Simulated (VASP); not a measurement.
ZrO2, 3 atoms in the cell. It takes space group Fm-3m (No. 225, cubic). Conventional cell: a = 5.116 Å, b = 5.116 Å, c = 5.116 Å, α = 90.00°, β = 90.00°, γ = 90.00°. Within 2.9 Å of Zr (site symmetry m-3m) lie 8 O at 2.22 Å. O (site symmetry -43m) has 4 Zr at 2.22 Å and 6 O at 2.56 Å within 2.9 Å. 

- Program: VASP 6.6.1
- Task: single point
- Functional: PBE
- Potentials or basis: VASP PAW PBE potentials, release 64 (Zr_sv, O)
- Cutoff: 600 eV
- k mesh: 8 × 8 × 8
- Occupations: gaussian, width 0.02 eV
- Spin: no spin polarisation
- Dipole correction: no
- Further INCAR settings: ALGO = Normal; EDIFF = 1e-06; NBANDS = 19

Potentials or basis: VASP PAW PBE potentials, release 64 (Zr_sv, O).

Launch:

```sh
$ cat potpaw_PBE.64/Zr_sv/POTCAR potpaw_PBE.64/O/POTCAR > POTCAR
$ mpirun -np 1 vasp_std > vasp.out
```

Hardware: 1 thread of Intel Xeon 8259CL (shared host).

Q: Estimate the wall time of this run.

A: Run time: 28 s on 1 thread of Intel Xeon 8259CL, with other jobs on the host, peak memory 0.18 GiB. Counts: scf iterations 15, k points 29.
